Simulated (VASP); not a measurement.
Runs of VASP 6.6.1 on AgCl. The typed cell holds 4 atoms: a = 3.921 Å, b = 3.921 Å, c = 5.544 Å, α = 90.00°, β = 89.99°, γ = 90.00°. 

```csv
level,potentials or basis,k mesh,smearing,gap on the mesh (eV),pressure (GPa)
LDA,"VASP PAW LDA potentials, release 64 (Ag, Cl)",6 × 6 × 6,gaussian 0.01 eV,0.64,(a)
PBE,"VASP PAW PBE potentials, release 64 (Ag, Cl)",6 × 6 × 6,fermi-dirac 0.02 eV,0.91,1.5
r2SCAN,"VASP PAW PBE potentials, release 64 (Ag, Cl)",6 × 6 × 6,gaussian 0.01 eV,1.42,-0.1
r2SCAN,"VASP PAW PBE potentials, release 64 (Ag, Cl)",6 × 6 × 4,fermi-dirac 0.02 eV,1.42,-0.1
```

Alike in all rows: task single point; no spin polarisation; cell as given; cutoff (eV) 520.

Problem. Estimate the missing entries.

Solution. (a) -5.6.

Caveats: the PAW data sets were made with another functional, which shifts forces and pressure a little (at least some runs); the cell stands under tension (at least some runs); semilocal functionals underestimate gaps, and a narrow one can read as zero (at least some runs).

A k mesh can miss the band edges, and the runs leave out spin-orbit coupling on Ag.

Wall-clock times with 4 atoms in the input: LDA single point, 74 s; PBE single point, 85 s; r2SCAN single point (2 runs), 3 to 4.4 min each. They ran on one MPI rank of Intel Xeon 6975P-C (Granite Rapids). Launch command: `mpirun -np 1 vasp_std > vasp.out`. The times give a sense of scale, and aren't a controlled comparison. The hosts were shared with other jobs.
